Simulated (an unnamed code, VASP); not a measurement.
## One calculation of Fe, two programs

File INCAR:

```
SYSTEM = Fe
PREC = Accurate
ENCUT = 520
EDIFF = 1E-7
ISMEAR = -1
SIGMA = 0.08
LREAL = .False.
LASPH = .True.
NELM = 150
ALGO = Normal
ISIF = 2
LWAVE = .False.
LCHARG = .True.
ISPIN = 2
MAGMOM = 2.5 2.5 2.5
LORBIT = 11
LMAXMIX = 4
LDIPOL = .True.
IDIPOL = 3
DIPOL = 0.5 0.5 0.500
GGA = PS
LELF = .True.
LVHAR = .True.
LVACPOTAV = .True.
NBANDS = 23
```

The input KPOINTS:

```
Automatic mesh
0
Gamma
  11 11 1
  0 0 0
```

Contents of POSCAR:

```
Fe
1.0
    3.9430112925      0.0000000000      0.0000000000
   -1.9715056462      3.4147479467      0.0000000000
    0.0000000000      0.0000000000     17.6097000000
Fe
3
Direct
    0.1666666665      0.3333333335      0.4542942918
    0.5000000005      0.9999999995      0.4999999999
    0.8333333335      0.6666666665      0.5457057082
```

Input for the unnamed code:

```yaml
crystal:
  lattice:
    - [3.9430112925, 0.0, 0.0]
    - [-1.9715056462, 3.4147479467, 0.0]
    - [0.0, 0.0, 17.6097]
  atoms:
    - { symbol: Fe, position: [0.1666666665, 0.3333333335, 0.4542942918], spin: 2.5 }
    - { symbol: Fe, position: [0.5000000005, 0.9999999995, 0.4999999999], spin: 2.5 }
    - { symbol: Fe, position: [0.8333333335, 0.6666666665, 0.5457057082], spin: 2.5 }
magnetization:
  spin_polarized: true
kpoints:
  mp_grid: { grid: [11, 11, 1] }
scf:
  occupations: { method: fermi_dirac, width: 0.08 }
hamiltonian:
  xc: pbesol
  pseudopotentials: { kind: paw }
output:
  forces: true
  stress: true
  eigenvalues: true
  populations: true
efield:
  axis: 3
  amplitude: 0
  dipole_correction: true
```

Alike in both runs: task single point; functional PBEsol; k mesh 11 × 11 × 1; occupations fermi-dirac, width 0.08 eV; collinear spin.

|  | VASP | unnamed code |
| --- | --- | --- |
| version | VASP 6.6.1 | unnamed code |
| potentials or method | VASP PAW PBE potentials, release 64 (Fe) | PAW with the unnamed code's default frozen-core files, scalar-relativistic |
| plane-wave cutoff (eV) | 520 | 420 |
| valence electrons in the cell | 24 | 48 |

```tsv
	VASP	unnamed code	unnamed code less VASP
rms of the force components (eV/Å)	0.601	0.609	+0.0079
net moment per atom (μB)	2.81	2.81	+0.002
size of the moment on the site where the two differ most (μB)	2.92	2.89	-0.030
```

VASP's potentials were made for PBE, not for PBEsol. Site moments also hang on the region over which each program counts them. Atom by atom the forces differ by 0.008 eV/Å (rms over components). With one functional, cell and mesh, what is left measures potentials, basis and numerics. VASP's potentials hold 24 valence electrons a cell and the unnamed code's 48, so a difference there can come from the potentials and not from the codes.

Run times:

- unnamed code: 19 s of wall time on 2 threads of an Arm Neoverse V1, started by `dft run input.yaml --threads 2 --pin off --max-ram 6144MiB --backend cpu --events-out ev --progress --plain --runs-dir out`.

Each run was timed once on a host shared with other jobs, which can slow it. A time includes anything else that the run computed. The unnamed code was a development build. These times show the scale of the cost.
